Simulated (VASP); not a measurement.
A run of VASP 6.6.1 is set up as follows.

Contents of INCAR:

```
SYSTEM = WC4
ALGO = Normal
EDIFF = 1E-6
ENCUT = 1300
GGA = PE
GGA_COMPAT = .False.
ISIF = 2
ISMEAR = 0
LASPH = .True.
LCHARG = .False.
LREAL = .False.
LWAVE = .False.
NBANDS = 23
NELM = 120
PREC = Accurate
SIGMA = 0.2
```

KPOINTS

```
k-points
0
Gamma
  4 4 4
  0 0 0
```

File POSCAR:

```
WC4
1.0
    4.3047515909     -0.0000000026      0.0000000000
   -2.1523757932      3.7280242361      0.0000000000
    0.0000000000      0.0000000000      4.0482968737
W C
1 4
Direct
    0.3333333300      0.6666666700      0.5000000000
    0.7773598334      0.2226401666      0.5000000000
    0.7773598334      0.5547196768      0.5000000000
    0.4452803232      0.2226401666      0.5000000000
    0.3333333300      0.6666666700      0.0000000000
```

Potentials or basis: VASP PAW PBE potentials, release 64 (W_sv, C_h).

Launch:

```bash
$ cat potpaw_PBE.64/W_sv/POTCAR potpaw_PBE.64/C_h/POTCAR > POTCAR
$ mpirun -np 1 vasp_std > vasp.out
```

Question: Predict the band gap on the k mesh.

Answer: Zero (bands 15 and 16 overlap by 0.43 eV).

Question: What does it give for the pressure?

Answer: 0.3 GPa.

Forces in eV/Å, atoms in the order of the input:
```
W    0.000  0.000  0.000
C   -0.005  0.003  0.000
C    0.000 -0.006  0.000
C    0.005  0.003  0.000
C    0.000  0.000  0.000
```

Caveat: the k points lie up to 0.42 Å⁻¹ apart; spin-orbit coupling is left out, which moves the levels of the heavy elements.

The PBE single point behind this (5 atoms in its input) needed 55 s of wall time on one MPI rank of AMD EPYC 9R45 (Zen 5). The host was shared with other jobs.
